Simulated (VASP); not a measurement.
MoS2, 3 atoms in the cell. The cell holds a slab with vacuum, 3 atoms: a = 3.141 Å, b = 3.141 Å, c = 25.426 Å, α = 90.00°, β = 90.00°, γ = 120.00°. 

| Quantity | Value |
| --- | --- |
| Program | VASP 6.6.1 |
| Task | single point |
| Functional | PBEsol |
| Potentials or basis | VASP PAW PBE potentials, release 64 (S, Mo_sv) |
| Cutoff | 400 eV |
| k mesh | 12 × 12 × 1 |
| Occupations | gaussian, width 0.04 eV |
| Spin | no spin polarisation |
| Dipole correction | yes |
| Further INCAR settings | ALGO = Normal; EDIFF = 1e-06; NBANDS = 20; NELMDL = -8 |

Potentials or basis: VASP PAW PBE potentials, release 64 (S, Mo_sv).

Launch:

```sh
$ cat potpaw_PBE.64/S/POTCAR potpaw_PBE.64/Mo_sv/POTCAR > POTCAR
$ mpirun -np 1 vasp_std > vasp.out
```

Hardware: 1 thread of Intel(R) Xeon(R) Platinum 8375C CPU @ 2.90GHz (Ice Lake) (shared host).

Estimate the wall time of this run.

Run time: 74 s on 1 thread of Intel(R) Xeon(R) Platinum 8375C CPU @ 2.90GHz (Ice Lake) (shared host), peak memory 0.25 GiB. Counts: scf iterations 26, k points 19.
